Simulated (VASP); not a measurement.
Wanted: the native input for a VASP 6.6.1 run.

* Task: single point
* Functional: PBE
* Potentials or basis: VASP PAW PBE potentials, release 64 (Ti_sv, B)
* Cutoff: 640 eV
* k mesh: 15 × 15 × 4
* Occupations: gaussian, width 0.15 eV
* Spin: no spin polarisation
* Dipole correction: no
* Second try: timeout
* Further INCAR settings: ALGO = Normal; EDIFF = 1e-06; NBANDS = 37; ISYM = 0

The structure of TiB2 lies in POSCAR:

```
TiB2
1.0
   -1.5160209380     -2.6258252899      0.0000000000
    1.5160209380     -2.6258252899      0.0000000000
   -0.7580104690     -1.3129126450     10.0202647790
Ti B
3 6
Direct
   -0.4423160667      0.0000000000      0.8846321335
   -0.1206258057      0.0000000000      0.2412516113
   -0.2814709362      0.0000000000      0.5629418724
    0.6264634263      0.6666666667      0.0804064808
    0.4656182957      0.6666666667      0.4020967419
    0.3047731652      0.6666666667      0.7237870030
    0.2931300930      0.3333333333      0.0804064808
    0.1322849624      0.3333333333      0.4020967419
   -0.0285601681      0.3333333333      0.7237870030
```

This cell differs from its parent crystal: the part above a cut slid along it.

These files were run (other wordings do the same):

INCAR

```
PREC = Accurate
ENCUT = 640
EDIFF = 1E-6
ISMEAR = 0
SIGMA = 0.15
LREAL = False
LASPH = True
NELM = 120
ALGO = Normal
ISIF = 2
LWAVE = False
LCHARG = False
GGA = PE
ISYM = 0
NBANDS = 37
GGA_COMPAT = False
KPAR = 8
```

KPOINTS

```
regular mesh
0
Gamma
  15 15 4
```

Potentials or basis: VASP PAW PBE potentials, release 64 (Ti_sv, B).

Command:

```sh
$ cat potpaw_PBE.64/Ti_sv/POTCAR potpaw_PBE.64/B/POTCAR > POTCAR
$ mpirun -np 8 vasp_std > vasp.out
```

It gave:

```yaml
Pressure: 2.3 GPa
Largest_force: 2.720 eV/Å
Band_gap_on_the_k_mesh: zero (bands 27 and 28 overlap by 0.65 eV)
```

Caveat: the cell differs from its parent crystal (the part above a cut slid along it); the stress differs along the axes, from -1 to 7 GPa; forces of over 1 eV/Å act on the atoms, so gaps and moduli don't describe the material at rest.

Run time: 8.9 min on 8 MPI ranks on Intel(R) Xeon(R) Platinum 8259CL CPU @ 2.50GHz (Skylake/Cascade Lake) (shared host), peak memory 1.3 GiB a rank.
